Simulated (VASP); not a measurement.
Set up this calculation in VASP 6.6.1, as the native input.

| Property | Result |
| --- | --- |
| Task | single point |
| Functional | PBE |
| Potentials or basis | VASP PAW PBE potentials, release 64 (B, N, H) |
| Cutoff | 520 eV |
| k mesh | 1 × 1 × 1, shifted |
| Occupations | gaussian, width 0.01 eV |
| Spin | collinear spin |
| Fixed moment | 2 μB |
| Dipole correction | no |
| Further INCAR settings | LREAL = Auto; ALGO = Normal; EDIFF = 1e-06; NBANDS = 99; ISYM = -1 |

The structure of B17HN18 (a cell with a defect) lies in POSCAR:

```
B17HN18
1.0
    7.4650312800      0.0000000000      0.0000000000
   -3.7325156400      6.4649067300      0.0000000000
    0.0000000000      0.0000000000      6.4954828800
B N H
17 18 1
Direct
    0.1257591618      0.2054368581      0.2505458714
    0.2069922703      0.1244188541      0.7535724445
    0.1256203359      0.5384072817      0.2493902607
    0.2100229794      0.4587861447      0.7478951045
    0.1255549817      0.8721181756      0.2502062414
    0.2071572702      0.7923680018      0.7492510554
    0.4589265013      0.2055502459      0.2508718421
    0.5387596267      0.1240830295      0.7538544263
    0.4591615089      0.5386486047      0.2500269805
    0.4591564086      0.8719402261      0.2496790137
    0.5425123123      0.7931329661      0.7481566284
    0.7923256255      0.2054703449      0.2496829283
    0.8752240718      0.1290009896      0.7493681982
    0.7921360602      0.5385002383      0.2498156748
    0.8715073141      0.4604369563      0.7484991893
    0.7921213376      0.8718271401      0.2490893236
    0.8745576348      0.7937758110      0.7482995147
    0.0967050207      0.2361521133      0.7494108073
    0.2361947073      0.0944977323      0.2519715851
    0.0960232718      0.5691809950      0.7477845703
    0.2363624227      0.4278316301      0.2498021638
    0.0965349174      0.9026691786      0.7498572549
    0.2364078001      0.7612473555      0.2495430168
    0.4235729013      0.2249657877      0.7614367050
    0.5696645085      0.0946192741      0.2503432028
    0.4262833194      0.5791250877      0.7467012141
    0.5696772616      0.4278822902      0.2507839049
    0.4297261280      0.9023688948      0.7494552984
    0.5698771919      0.7614047557      0.2488914998
    0.7627964994      0.2376716354      0.7504812055
    0.9029528924      0.0945512485      0.2493771702
    0.7681161511      0.5761929411      0.7472684350
    0.9030769489      0.4279100152      0.2494717427
    0.7658362181      0.9067401031      0.7489554709
    0.9030971512      0.7613191392      0.2488146815
    0.5095539163      0.3849789899      0.7617567941
```

One way to write it, as run:

INCAR

```
SYSTEM = B17HN18
ALGO     = Normal         ! electronic algorithm
EDIFF    = 1E-6           ! SCF threshold, eV
ENCUT    = 520            ! plane-wave cutoff, eV
GGA      = PE             ! functional
GGA_COMPAT= .False.      
ISIF     = 2              ! what is computed and relaxed
ISMEAR   = 0              ! smearing method
ISPIN    = 2              ! spin polarisation
ISYM     = -1           
LASPH    = .True.         ! aspherical terms in the spheres
LCHARG   = .False.        ! write CHGCAR
LORBIT   = 11             ! projections on sites
LREAL    = Auto         
LWAVE    = .False.        ! write WAVECAR
MAGMOM   = 0 0 0 0.01 0 0 0 0 0 0 0 0 0 0 0 0 0 0.04 0.01 0.09 0.01 0.02 0.02 0.02 0.01 0.35 0.02 0.05 0.01 0.05 0.01 0.35 0 0.08 0.01 0 ! initial moments
NBANDS   = 99             ! bands
NELM     = 200            ! most SCF steps
NUPDOWN  = 2.0            ! fixed moment
PREC     = Accurate       ! precision mode
SIGMA    = 0.01           ! smearing width, eV
```

KPOINTS

```
explicit points
1
Reciprocal
  0.25000000   0.25000000   0.25000000 1
```

Potentials or basis: VASP PAW PBE potentials, release 64 (B, N, H).

Launch:

```bash
$ cat potpaw_PBE.64/B/POTCAR potpaw_PBE.64/N/POTCAR potpaw_PBE.64/H/POTCAR > POTCAR
$ mpirun -np 1 vasp_std > vasp.out
```

It gave:

```
Pressure                                              : 10.3 GPa
Largest force                                         : 0.027 eV/Å
Net moment                                            : 2.00 μB per cell
Site moments                                          : B -0.00, +0.01, +0.00, -0.01 (each value once); N +0.05, +0.01, +0.11, +0.03, +0.02, +0.46, +0.06, +0.44, +0.10 (each value once); H +0.00 μB
Valence electrons inside the program's atomic spheres : B 2.21, 2.26, 2.23, 2.20, 2.25 (each value once); N 4.04, 4.00, 4.03, 4.07, 3.88, 3.86 (each value once); H 0.70
```

Caveat: the total moment is fixed, so each spin has its own Fermi level and the state may be an excited one.

It took 5.9 min on 1 thread of Intel(R) Xeon(R) Platinum 8259CL CPU @ 2.50GHz (Skylake/Cascade Lake) (shared host), peak memory 0.5 GiB.
